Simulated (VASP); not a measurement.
# Ta (P6_3/mmc) in VASP: single point with LDA

Aim: the single point of Ta with LDA.

All numbers are computed with VASP 6.6.1; they aren't measurements. Logs are shortened: lines on timing, memory, paths and dates and some standing lists are left out, and cuts for length are marked.

### Step 1. The cell of the first run

The structure is hexagonal, space group P6_3/mmc (No. 194). The conventional cell has a = 2.422 Å, b = 2.422 Å, c = 4.106 Å, α = 90.00°, β = 90.00°, γ = 120.00°. Ta (site symmetry -6m2) has 12 Ta at 2.42 to 2.48 Å within 3.2 Å.

This isn't the form of Ta at room conditions, which is bcc.

### Step 2. Single point, LDA

The input, INCAR:

```
PREC = Accurate
ENCUT = 500
EDIFF = 1E-6
ISMEAR = -1
SIGMA = 0.08
LREAL = False
LASPH = True
NELM = 120
ALGO = Normal
ISIF = 2
LWAVE = False
LCHARG = True
GGA = CA
LELF = True
LVHAR = True
NBANDS = 18
GGA_COMPAT = False
```

The input, KPOINTS:

```
regular mesh
0
Gamma
  18 18 10
```

The input, POSCAR:

```
Ta
1.0
    2.4220168411      0.0000000000      0.0000000000
   -1.2110084205      2.0975281128      0.0000000000
    0.0000000000      0.0000000000      4.1064177361
Ta
2
Direct
    0.3333333333      0.6666666667      0.2500000000
    0.6666666667      0.3333333333      0.7500000000
```

Potentials or basis: VASP PAW LDA potentials, release 64 (Ta_pv).

Started as:

```bash
$ cat potpaw_LDA.64/Ta_pv/POTCAR > POTCAR
$ mpirun -np 1 vasp_std > vasp.out
```

OUTCAR:

```text
PREC = Accurate
   ENCUT = 500
   EDIFF = 1E-6
   ISMEAR = -1
   LREAL = False
   LASPH = True
   NELM = 120
   ISIF = 2
   GGA = CA

 ion  position               nearest neighbor table
   1  0.333  0.667  0.250-   2 2.48   2 2.48   2 2.48   2 2.48   2 2.48   2 2.48   2 3.47   2 3.47
                             2 3.47   2 3.47   2 3.47   2 3.47
   2  0.667  0.333  0.750-   1 2.48   1 2.48   1 2.48   1 2.48   1 2.48   1 2.48   1 3.47   1 3.47
                             1 3.47   1 3.47   1 3.47   1 3.47

  LATTYP: Found a hexagonal cell.
 ALAT       =     2.4220168411
 C/A-ratio  =     1.6954538327

  Lattice vectors:

 A1 = (   2.4220168411,   0.0000000000,   0.0000000000)
 A2 = (  -1.2110084205,   2.0975281128,   0.0000000000)
 A3 = (   0.0000000000,   0.0000000000,   4.1064177361)

Analysis of symmetry for initial positions (statically):
=====================================================================
 Subroutine PRICEL returns:
 Original cell was already a primitive cell.

 Routine SETGRP: Setting up the symmetry group for a
 hexagonal supercell.

 Subroutine GETGRP returns: Found 24 space group operations
 (whereof 12 operations were pure point group operations)
 out of a pool of 24 trial point group operations.

The static configuration has the point symmetry D_3d.
 The point group associated with its full space group is D_6h.

Analysis of symmetry for dynamics (positions and initial velocities):
=====================================================================
 Subroutine PRICEL returns:
 Original cell was already a primitive cell.

 Routine SETGRP: Setting up the symmetry group for a
 hexagonal supercell.

 Subroutine GETGRP returns: Found 24 space group operations
 (whereof 12 operations were pure point group operations)
 out of a pool of 24 trial point group operations.

The dynamic configuration has the point symmetry D_3d.
 The point group associated with its full space group is D_6h.

 Subroutine INISYM returns: Found 24 space group operations
 (whereof 12 operations are pure point group operations),
 and found     1 'primitive' translations

----------------------------------------------------------------------------------------

                                     Primitive cell

  volume of cell :      20.8616

  direct lattice vectors                    reciprocal lattice vectors
     2.422016841  0.000000000  0.000000000     0.412879045  0.238375828  0.000000000
    -1.211008421  2.097528113  0.000000000     0.000000000  0.476751655  0.000000000
     0.000000000  0.000000000  4.106417736     0.000000000  0.000000000  0.243521255

  length of vectors
     2.422016841  2.422016841  4.106417736     0.476751655  0.476751655  0.243521255

  position of ions in fractional coordinates (direct lattice)
     0.333333333  0.666666667  0.250000000
     0.666666667  0.333333333  0.750000000

  ion indices of the primitive-cell ions
   primitive index   ion index
                 1           1
                 2           2

----------------------------------------------------------------------------------------

 KPOINTS: regular mesh

Automatic generation of k-mesh.
 Grid dimensions read from file:
 generate k-points for:   18   18   10

 Generating k-lattice:

  Cartesian coordinates                     Fractional coordinates (reciprocal lattice)
     0.022937725  0.013243102  0.000000000     0.055555556 -0.000000000  0.000000000
     0.000000000  0.026486203  0.000000000     0.000000000  0.055555556  0.000000000
     0.000000000  0.000000000  0.024352125     0.000000000  0.000000000  0.100000000

  Length of vectors
     0.026486203  0.026486203  0.024352125

  Shift w.r.t. Gamma in fractional coordinates (k-lattice)
     0.000000000  0.000000000  0.000000000

 Subroutine IBZKPT returns following result:
 ===========================================

 Found    222 irreducible k-points:

 Following reciprocal coordinates:
            Coordinates               Weight
  0.000000  0.000000  0.000000      1.000000
  0.055556  0.000000  0.000000      6.000000
  0.111111  0.000000  0.000000      6.000000
  0.166667  0.000000  0.000000      6.000000
  0.222222 -0.000000  0.000000      6.000000
  0.277778 -0.000000  0.000000      6.000000
[... 16 lines left out ...]
  0.333333  0.111111  0.000000     12.000000
  0.388889  0.111111  0.000000     12.000000
 [... further k-points ...]
   k-points           NKPTS =    222   k-points in BZ     NKDIM =    222   number of bands    NBANDS=     18
   number of dos      NEDOS =    301   number of ions     NIONS =      2
   total plane-waves  NPLWV =   9720
   dimension x,y,z NGX =    18 NGY =   18 NGZ =   30
   dimension x,y,z NGXF=    36 NGYF=   36 NGZF=   60
   ions per type =               2
   NGX,Y,Z   is equivalent  to a cutoff of  12.36, 12.36, 12.15 a.u.
   NGXF,Y,Z  is equivalent  to a cutoff of  24.71, 24.71, 24.29 a.u.
 SYSTEM =  unknown system
   PREC   = accura    normal or accurate (medium, high low for compatibility)
   ISTART =      0    job   : 0-new  1-cont  2-samecut
   ICHARG =      2    charge: 1-file 2-atom 10-const
   ISPIN  =      1    spin polarized calculation?
   LNONCOLLINEAR =      F non collinear calculations
   LSORBIT =      F    spin-orbit coupling
   LASPH  =      T    aspherical Exc in radial PAW
   ENCUT  =  500.0 eV  36.75 Ry    6.06 a.u.   4.42  4.42  7.49*2*pi/ulx,y,z
   NELM   =    120;   NELMIN=  2; NELMDL= -5     # of ELM steps
   EDIFF  = 0.1E-05   stopping-criterion for ELM
   LREAL  =      F    real-space projection
[... 7 lines left out ...]
   TEBEG  =    0.0;   TEEND  =   0.0 temperature during run
   PSTRESS=    0.0 pullay stress
   NELECT =      22.0000    total number of electrons
   NUPDOWN=      -1.0000    fix difference up-down
   EMIN   =  10.00;   EMAX   =-10.00  energy-range for DOS
   EFERMI =   0.00;   METHOD = LEGACY
   ISMEAR =    -1;   SIGMA  =   0.08  broadening in eV -4-tet -1-fermi 0-gaus
   EFERMI_NEDOS =   21; number of points for ismear=-14 and -15
   IALGO  =     38    algorithm
   IMIX   =      4    mixing-type and parameters
     AMIX     =   0.40;   BMIX     =  1.00
     AMIX_MAG =   1.60;   BMIX_MAG =  1.00
  volume/ion in A,a.u.               =      10.43        70.39
  Fermi-wavevector in a.u.,A,eV,Ry     =   1.666351  3.148946 37.779625  2.776724
  Thomas-Fermi vector in A             =   2.752562
   LORBIT       =      0    0 simple, 1 ext, 2 COOP (PROOUT), +10 PAW based schemes
   GGA     = CA    functional components
   LHFCALC =     F    Hartree Fock is set to
   AEXX    =    0.0000 exact exchange contribution
   IVDW    =     0    specifies the selected vdW correction
   LEPSILON=     F    determine dielectric tensor
   LRPA    =     F    only Hartree local field effects (RPA)
 non-spin polarized calculation
  energy-cutoff  :      500.00
  volume of cell :       20.86
 maximum number of plane-waves:       549
 NGX is ok and might be reduce to    18

 number of electron      22.0000008 magnetization

 Free energy of the ion-electron system (eV)
  ---------------------------------------------------
  ext. energy  EPLUGINS =         0.00000000
  ---------------------------------------------------
  free energy    TOTEN  =       -16.17321106 eV

  energy without entropy =      -16.14442377  energy(sigma->0) =      -16.15881742

 E-fermi :  11.7440     XC(G=0): -15.8200

 val. band max:       11.7324016178   @ k =   0.5000   0.0000   0.0000
 cond. band min:      11.7488911719   @ k =   0.4444   0.0556   0.0000
 fundamental gap:      0.0164895542
 Fermi energy:        11.7439957888

 k-point     1 :       0.0000    0.0000    0.0000
  band No.  band energies     occupation
      1     -25.3238      2.00000
      2     -20.1465      2.00000
      3     -20.1465      2.00000
      4     -19.8729      2.00000
      5     -19.5451      2.00000
      6     -19.5451      2.00000
[... 10 lines left out ...]
     17      20.3909      0.00000
     18      20.3909      0.00000

 k-point     2 :       0.0556    0.0000    0.0000
  band No.  band energies     occupation
      1     -25.2731      2.00000
      2     -20.3323      2.00000
      3     -20.1986      2.00000
      4     -19.8869      2.00000
      5     -19.7339      2.00000
      6     -19.5675      2.00000
[... 10 lines left out ...]
     17      20.6031      0.00000
     18      21.5026      0.00000

 k-point     3 :       0.1111    0.0000    0.0000
  band No.  band energies     occupation
      1     -25.1231      2.00000
      2     -20.8511      2.00000
      3     -20.3426      2.00000
      4     -20.2518      2.00000
      5     -19.9310      2.00000
      6     -19.6353      2.00000
[... 10 lines left out ...]
     17      21.0996      0.00000
     18      23.5066      0.00000

 k-point     4 :       0.1667    0.0000    0.0000
  band No.  band energies     occupation
      1     -24.8805      2.00000
      2     -21.6039      2.00000
      3     -20.9842      2.00000
      4     -20.5500      2.00000
      5     -20.0104      2.00000
      6     -19.7454      2.00000
[... 375 lines left out ...]
      4     -21.5045      2.00000
      5     -20.5811      2.00000
      6     -20.5728      2.00000
[... 10 lines left out ...]
     17      21.9024      0.00000
     18      26.0544      0.00000

 k-point    23 :       0.3333    0.1111    0.0000
  band No.  band energies     occupation
      1     -24.5402      2.00000
      2     -23.7989      2.00000
      3     -23.2101      2.00000
      4     -21.7539      2.00000
      5     -20.8366      2.00000
      6     -20.7239      2.00000
[... 10 lines left out ...]
     17      24.1458      0.00000
     18      26.0309      0.00000

 k-point    24 :       0.3889    0.1111    0.0000
  band No.  band energies     occupation
      1     -24.8820      2.00000
      2     -24.0661      2.00000
      3     -22.8629      2.00000
      4     -21.9110      2.00000
      5     -21.0782      2.00000
      6     -20.8212      2.00000
[... 10 lines left out ...]
     17      25.9401      0.00000
     18      26.0807      0.00000

 [... further k-points ...]

------------------------ aborting loop because EDIFF is reached ----------------------------------------

  FORCE on cell =-STRESS in cart. coord.  units (eV):
  Direction    XX          YY          ZZ          XY          YZ          ZX
  --------------------------------------------------------------------------------------
  -------------------------------------------------------------------------------------
  Total       38.8264568     38.8264568     38.7681967      0.0000000      0.0000000      0.0000000
  in kB     2981.8807136   2981.8807137   2977.4063275      0.0000001      0.0000000      0.0000000
  external PRESSURE =    2980.3892516 kB  Pullay stress =       0.0000000 kB

 VOLUME and BASIS-vectors are now :
 -----------------------------------------------------------------------------
  energy-cutoff  :      500.00
  volume of cell :       20.86
      direct lattice vectors                 reciprocal lattice vectors
     2.422016841  0.000000000  0.000000000     0.412879045  0.238375828  0.000000000
    -1.211008421  2.097528113  0.000000000     0.000000000  0.476751655  0.000000000
     0.000000000  0.000000000  4.106417736     0.000000000  0.000000000  0.243521255

 POSITION                                       TOTAL-FORCE (eV/Angst)
 -----------------------------------------------------------------------------------
     -0.00000      1.39835      1.02660        -0.000000      0.000000      0.000000
      1.21101      0.69918      3.07981         0.000000     -0.000000      0.000000
 -----------------------------------------------------------------------------------
    total drift:                               -0.000000      0.000000     -0.000000

  FREE ENERGIE OF THE ION-ELECTRON SYSTEM (eV)
  ---------------------------------------------------
  free  energy   TOTEN  =       -16.1732110638 eV

  energy  without entropy=      -16.1444237747  energy(sigma->0) =      -16.15881742
```

It took 54 s on 1 thread of Intel Xeon 8481C, shared host; peak memory 0.17 GiB.

Results:

| Item | Value |
| --- | --- |
| Free energy | -16.1732 eV |
| Pressure | 298.0 GPa |
| Band gap on the k mesh | zero (bands 11 and 12 overlap by 5.24 eV) |

Levels at points of the mesh, in eV from the Fermi level:
| k point | band 9 | band 10 | band 11 | band 12 | band 13 | band 14 |
| --- | --- | --- | --- | --- | --- | --- |
| (0.00, 0.00, 0.00) | -1.62 | -0.58 | -0.58 | 0.94 | 0.94 | 3.54 |
| (0.50, 0.00, 0.00) | -6.41 | -0.83 | -0.01 | 1.52 | 1.97 | 10.97 |
| (0.00, 0.00, 0.50) | -1.13 | -1.13 | -0.60 | -0.60 | -0.60 | -0.60 |
| (0.50, 0.00, 0.50) | -5.54 | -5.54 | 3.33 | 3.33 | 5.34 | 5.34 |

Caveat: the cell stands under pressure; spin-orbit coupling is left out, which moves the levels of the heavy elements.
